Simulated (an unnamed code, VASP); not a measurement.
Two plane-wave programs on IrO2

```xyz
6
Lattice="4.4990 0.0000 0.0000 0.0000 4.4990 0.0000 0.0000 0.0000 3.2404" Properties=species:S:1:pos:R:3 pbc="T T T"
Ir    0.0000    0.0000    0.0000
Ir    2.2495    2.2495    1.6202
O     1.3956    1.3956    0.0000
O     0.8539    3.6451    1.6202
O     3.1034    3.1034    0.0000
O     3.6451    0.8539    1.6202
```

Change from the starting cell: z stretched by +3 %, ions relaxed.

Alike in both runs: functional PBE; k mesh 10 × 10 × 15; occupations fermi-dirac, width 0.05 eV; collinear spin.

The unnamed code relaxed the structure, and its values are those at the end. VASP's run is a single point on that final structure, the one shown.

|  | VASP | unnamed code |
| --- | --- | --- |
| version | VASP 6.6.1 | unnamed code |
| potentials or method | VASP PAW PBE potentials, release 64 (Ir, O) | plane-wave PAW, scalar-relativistic |
| plane-wave cutoff (eV) | 600 | 420 |
| valence electrons in the cell | 42 | 58 |

|  | VASP | unnamed code | unnamed code less VASP |
| --- | --- | --- | --- |
| pressure (GPa) | -0.8 | -2.8 | -1.96 |
| rms of the force components (eV/Å) | 0.005 | 0.000 | -0.0052 |
| net moment per atom (μB) | 0.00 | 0.00 | 0.000 |

VASP's potentials hold 42 valence electrons a cell and the unnamed code's 58, so a difference there can come from the potentials and not from the codes. The unnamed code's warnings: seeded moment not kept, stress scf threshold loose.

Spin-orbit coupling is off throughout.

Cost of the runs:

- unnamed code: 58 s of wall time on 1 thread of an Intel Xeon 6975P-C (Granite Rapids), started by `dft run input.yaml --threads 1 --pin off --max-ram 3072MiB --backend cpu --events-out ev --progress --plain --runs-dir out`.

Each run was timed once on a host shared with other jobs, which can slow it. The unnamed code's time covers its whole relaxation, of 4 steps. The unnamed code was a development build.
